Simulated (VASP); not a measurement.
# Cu (I4/mmm) in VASP: notebook, part 3 of 3

VASP 6.6.1. Earlier steps stand in the parts before.

**6. Single point, LDA (10.71 Å³/atom)**

This run uses another cell than the first one, of 10.71 Å³/atom.

INCAR

```
  PREC = Accurate
  ENCUT = 820
  EDIFF = 1E-6
  ISMEAR = 0
  SIGMA = 0.15
  LREAL = False
  LASPH = True
  NELM = 120
  ALGO = Normal
  ISIF = 2
  LWAVE = False
  LCHARG = True
  GGA = CA
  LELF = True
  LVHAR = True
  NBANDS = 16
  GGA_COMPAT = False
```

KPOINTS

```
regular mesh
0
Gamma
  24 24 24
```

POSCAR

```
Cu
1.0
   -1.4759662850      1.4759662850      1.2291847222
    1.4759662850     -1.4759662850      1.2291847222
    1.4759662850      1.4759662850     -1.2291847222
Cu
1
Direct
    0.0000000000      0.0000000000      0.0000000000
```

Potentials or basis: VASP PAW LDA potentials, release 64 (Cu_sv_GW).

Run with:

```console
$ cat potpaw_LDA.64/Cu_sv_GW/POTCAR > POTCAR
$ mpirun -np 1 vasp_std > vasp.out
```

OUTCAR:

```text
PREC = Accurate
   ENCUT = 820
   EDIFF = 1E-6
   ISMEAR = 0
   LREAL = False
   LASPH = True
   NELM = 120
   ISIF = 2
   GGA = CA

 ion  position               nearest neighbor table
   1  0.000  0.000  0.000-

  LATTYP: Found a body centered tetragonal cell.
 ALAT       =     2.9519325700
 C/A-ratio  =     0.8328000000

  Lattice vectors:

 A1 = (  -1.4759662850,   1.4759662850,   1.2291847222)
 A2 = (   1.4759662850,  -1.4759662850,   1.2291847222)
 A3 = (   1.4759662850,   1.4759662850,  -1.2291847222)

Analysis of symmetry for initial positions (statically):
=====================================================================
 Subroutine PRICEL returns:
 Original cell was already a primitive cell.

 Routine SETGRP: Setting up the symmetry group for a
 body centered tetragonal supercell.

 Subroutine GETGRP returns: Found 16 space group operations
 (whereof 16 operations were pure point group operations)
 out of a pool of 16 trial point group operations.

The static configuration has the point symmetry D_4h.

Analysis of symmetry for dynamics (positions and initial velocities):
=====================================================================
 Subroutine PRICEL returns:
 Original cell was already a primitive cell.

 Routine SETGRP: Setting up the symmetry group for a
 body centered tetragonal supercell.

 Subroutine GETGRP returns: Found 16 space group operations
 (whereof 16 operations were pure point group operations)
 out of a pool of 16 trial point group operations.

The dynamic configuration has the point symmetry D_4h.

 Subroutine INISYM returns: Found 16 space group operations
 (whereof 16 operations are pure point group operations),
 and found     1 'primitive' translations

----------------------------------------------------------------------------------------

                                     Primitive cell

  volume of cell :      10.7110

  direct lattice vectors                    reciprocal lattice vectors
    -1.475966285  1.475966285  1.229184722     0.000000000  0.338761126  0.406773686
     1.475966285 -1.475966285  1.229184722     0.338761126  0.000000000  0.406773686
     1.475966285  1.475966285 -1.229184722     0.338761126  0.338761126  0.000000000

  length of vectors
     2.422364141  2.422364141  2.422364141     0.529361815  0.529361815  0.479080578

  position of ions in fractional coordinates (direct lattice)
     0.000000000  0.000000000  0.000000000

  ion indices of the primitive-cell ions
   primitive index   ion index
                 1           1

----------------------------------------------------------------------------------------

 KPOINTS: regular mesh

Automatic generation of k-mesh.
 Grid dimensions read from file:
 generate k-points for:   24   24   24

 Generating k-lattice:

  Cartesian coordinates                     Fractional coordinates (reciprocal lattice)
     0.000000000  0.014115047  0.016948904     0.041666667 -0.000000000  0.000000000
     0.014115047  0.000000000  0.016948904    -0.000000000  0.041666667  0.000000000
     0.014115047  0.014115047  0.000000000     0.000000000  0.000000000  0.041666667

  Length of vectors
     0.022056742  0.022056742  0.019961691

  Shift w.r.t. Gamma in fractional coordinates (k-lattice)
     0.000000000  0.000000000  0.000000000

 Subroutine IBZKPT returns following result:
 ===========================================

 Found   1063 irreducible k-points:

 Following reciprocal coordinates:
            Coordinates               Weight
  0.000000  0.000000  0.000000      1.000000
  0.041667 -0.000000  0.000000      8.000000
  0.083333 -0.000000  0.000000      8.000000
  0.125000 -0.000000  0.000000      8.000000
  0.166667 -0.000000  0.000000      8.000000
  0.208333  0.000000  0.000000      8.000000
[... 16 lines left out ...]
  0.416667  0.041667  0.000000     16.000000
  0.458333  0.041667  0.000000     16.000000
 [... further k-points ...]
   k-points           NKPTS =   1063   k-points in BZ     NKDIM =   1063   number of bands    NBANDS=     16
   number of dos      NEDOS =    301   number of ions     NIONS =      1
   total plane-waves  NPLWV =  13824
   dimension x,y,z NGX =    24 NGY =   24 NGZ =   24
   dimension x,y,z NGXF=    48 NGYF=   48 NGZF=   48
   ions per type =               1
   NGX,Y,Z   is equivalent  to a cutoff of  16.47, 16.47, 16.47 a.u.
   NGXF,Y,Z  is equivalent  to a cutoff of  32.94, 32.94, 32.94 a.u.
 SYSTEM =  unknown system
   PREC   = accura    normal or accurate (medium, high low for compatibility)
   ISTART =      0    job   : 0-new  1-cont  2-samecut
   ICHARG =      2    charge: 1-file 2-atom 10-const
   ISPIN  =      1    spin polarized calculation?
   LNONCOLLINEAR =      F non collinear calculations
   LSORBIT =      F    spin-orbit coupling
   LASPH  =      T    aspherical Exc in radial PAW
   ENCUT  =  820.0 eV  60.27 Ry    7.76 a.u.   5.66  5.66  5.66*2*pi/ulx,y,z
   NELM   =    120;   NELMIN=  2; NELMDL= -5     # of ELM steps
   EDIFF  = 0.1E-05   stopping-criterion for ELM
   LREAL  =      F    real-space projection
   EDIFFG = 0.1E-04   stopping-criterion for IOM
   NSW    =      0    number of steps for IOM
   IBRION =     -1    ionic relax: 0-MD 1-quasi-New 2-CG
   NFREE  =      0    steps in history (QN), initial steepest desc. (CG)
   ISIF   =      2    stress and relaxation
   ISYM   =      2    0-nonsym 1-usesym 2-fastsym
   POTIM  = 0.5000    time-step for ionic-motion
   TEBEG  =    0.0;   TEEND  =   0.0 temperature during run
   PSTRESS=    0.0 pullay stress
   NELECT =      19.0000    total number of electrons
   NUPDOWN=      -1.0000    fix difference up-down
   EMIN   =  10.00;   EMAX   =-10.00  energy-range for DOS
   EFERMI =   0.00;   METHOD = LEGACY
   ISMEAR =     0;   SIGMA  =   0.15  broadening in eV -4-tet -1-fermi 0-gaus
   EFERMI_NEDOS =   21; number of points for ismear=-14 and -15
   IALGO  =     38    algorithm
   IMIX   =      4    mixing-type and parameters
     AMIX     =   0.40;   BMIX     =  1.00
     AMIX_MAG =   1.60;   BMIX_MAG =  1.00
  volume/ion in A,a.u.               =      10.71        72.28
  Fermi-wavevector in a.u.,A,eV,Ry     =   1.981752  3.744969 53.434731  3.927342
  Thomas-Fermi vector in A             =   3.001778
   LORBIT       =      0    0 simple, 1 ext, 2 COOP (PROOUT), +10 PAW based schemes
   GGA     = CA    functional components
   LHFCALC =     F    Hartree Fock is set to
   AEXX    =    0.0000 exact exchange contribution
   IVDW    =     0    specifies the selected vdW correction
   LEPSILON=     F    determine dielectric tensor
   LRPA    =     F    only Hartree local field effects (RPA)
 non-spin polarized calculation
 Gauss-broadening in eV      SIGMA  =   0.15
  energy-cutoff  :      820.00
  volume of cell :       10.71
 maximum number of plane-waves:       585
   NGX = 11   NGY = 11   NGZ = 11

 number of electron      19.0000004 magnetization

 Free energy of the ion-electron system (eV)
  ---------------------------------------------------
  ext. energy  EPLUGINS =         0.00000000
  ---------------------------------------------------
  free energy    TOTEN  =        -4.80061407 eV

  energy without entropy =       -4.79637945  energy(sigma->0) =       -4.79849676

 E-fermi :   8.4909     XC(G=0): -14.4632

 val. band max:        8.4907022201   @ k =   0.5000   0.0833   0.0000
 cond. band min:       8.4981281690   @ k =   0.1667   0.1667   0.1667
 fundamental gap:      0.0074259488
 Fermi energy:         8.4909125240

 k-point     1 :       0.0000    0.0000    0.0000
  band No.  band energies     occupation
      1    -103.3065      2.00000
      2     -61.1822      2.00000
      3     -61.1660      2.00000
      4     -61.1660      2.00000
      5      -1.7110      2.00000
      6       4.4873      2.00000
[... 8 lines left out ...]
     15      38.2817      0.00000
     16      39.5079      0.00000
[... 419 lines left out ...]
 k-point    24 :       0.4583    0.0417    0.0000
  band No.  band energies     occupation
      1    -103.2761      2.00000
      2     -61.3553      2.00000
      3     -61.2243      2.00000
      4     -61.1928      2.00000
      5       2.8693      2.00000
      6       3.8919      2.00000
[... 8 lines left out ...]
     15      33.4902      0.00000
     16      41.4416      0.00000

 [... further k-points ...]

------------------------ aborting loop because EDIFF is reached ----------------------------------------

  FORCE on cell =-STRESS in cart. coord.  units (eV):
  Direction    XX          YY          ZZ          XY          YZ          ZX
  --------------------------------------------------------------------------------------
  -------------------------------------------------------------------------------------
  Total        0.1229301      0.1229301      0.7389984      0.0000000     -0.0000000      0.0000000
  in kB       18.3881787     18.3881787    110.5411770      0.0000000     -0.0000000      0.0000000
  external PRESSURE =      49.1058448 kB  Pullay stress =       0.0000000 kB

 VOLUME and BASIS-vectors are now :
 -----------------------------------------------------------------------------
  energy-cutoff  :      820.00
  volume of cell :       10.71
      direct lattice vectors                 reciprocal lattice vectors
    -1.475966285  1.475966285  1.229184722     0.000000000  0.338761126  0.406773686
     1.475966285 -1.475966285  1.229184722     0.338761126  0.000000000  0.406773686
     1.475966285  1.475966285 -1.229184722     0.338761126  0.338761126  0.000000000

 POSITION                                       TOTAL-FORCE (eV/Angst)
 -----------------------------------------------------------------------------------
      0.00000      0.00000      0.00000         0.000000     -0.000000      0.000000
 -----------------------------------------------------------------------------------
    total drift:                                0.000000      0.000000      0.000000

  FREE ENERGIE OF THE ION-ELECTRON SYSTEM (eV)
  ---------------------------------------------------
  free  energy   TOTEN  =        -4.8006140697 eV

  energy  without entropy=       -4.7963794452  energy(sigma->0) =       -4.79849676
```

OSZICAR:

```text
N       E                     dE             d eps       ncg     rms          rms(c)
DAV:   1     0.247086638647E+03    0.24709E+03   -0.14908E+04 44456   0.507E+03
DAV:   2     0.380211250230E+01   -0.24328E+03   -0.23127E+03 51352   0.989E+02
DAV:   3    -0.562200475220E+01   -0.94241E+01   -0.94001E+01 46104   0.197E+02
DAV:   4    -0.574728500900E+01   -0.12528E+00   -0.12526E+00 46856   0.155E+01
DAV:   5    -0.575467144338E+01   -0.73864E-02   -0.73864E-02 49144   0.409E+00    0.869E+00
DAV:   6    -0.536579757825E+01    0.38887E+00   -0.58880E+00 41952   0.200E+02    0.541E+00
DAV:   7    -0.482136424046E+01    0.54443E+00   -0.18705E+00 37344   0.108E+02    0.184E+00
DAV:   8    -0.480071815644E+01    0.20646E-01   -0.29659E-02 56336   0.448E+00    0.270E-01
DAV:   9    -0.480067380587E+01    0.44351E-04   -0.12793E-03 54320   0.246E+00    0.912E-02
DAV:  10    -0.480061400583E+01    0.59800E-04   -0.11150E-04 54616   0.789E-01    0.295E-03
DAV:  11    -0.480061406969E+01   -0.63858E-07   -0.11180E-06 31928   0.212E-02
   1 F= -.48006141E+01 E0= -.47984968E+01  d E =-.423462E-02
```

stdout:

```text
POSCAR found type information on POSCAR Cu
 POSCAR found :  1 types and       1 ions
 scaLAPACK will be used
 LDA part: xc-table for (Slater(with rela. corr.)+CA(PZ))
 , standard interpolation
 POSCAR, INCAR and KPOINTS ok, starting setup
 FFT: planning ... GRIDC
 FFT: planning ... GRID_SOFT
 FFT: planning ... GRID
 WAVECAR not read
 entering main loop
```

Run time: 4.1 min. Hardware: 1 thread of Intel Xeon 6975P-C (Granite Rapids), shared host; peak memory 0.51 GiB.

Results:

- Free energy: -4.8006 eV
- Pressure: 4.9 GPa
- Band gap on the k mesh: zero (an odd number of electrons rules out a gap without spin polarisation)

Caveat: the stress differs along the axes, from 2 to 11 GPa.

**7. The runs side by side**

```tsv
potentials or basis	cell	cutoff (eV)	gap on the mesh (eV)	pressure (GPa)
VASP PAW LDA potentials, release 64 (Cu)	a = 2.367 Å, angles 105.6, 105.6, 117.5°, 1 atom	520	none	21.8
VASP PAW LDA potentials, release 64 (Cu)	a = 2.359 Å, angles 107.1, 107.1, 114.4°, 1 atom	520	none	20.2
VASP PAW LDA potentials, release 64 (Cu)	a = 2.380 Å, angles 106.3, 106.3, 115.9°, 1 atom	520	none	14.8
VASP PAW LDA potentials, release 64 (Cu)	a = 2.389 Å, angles 104.9, 104.9, 119.0°, 1 atom	520	none	16.1
VASP PAW LDA potentials, release 64 (Cu_sv_GW)	a = 2.422 Å, angles 104.9, 104.9, 119.0°, 1 atom	820	none	4.9
```

Alike in all rows: task single point; level LDA; no spin polarisation; k mesh 24 × 24 × 24; smearing gaussian 0.15 eV.

Caveats: the cell stands under pressure (at least some runs); the stress differs along the axes, from 19 to 27 GPa (at least some runs); the stress differs along the axes, from 12 to 24 GPa (at least some runs); the stress differs along the axes, from 2 to 11 GPa (at least some runs).

Total energies depend on the potentials used, so only differences within one code and one set of settings carry meaning.
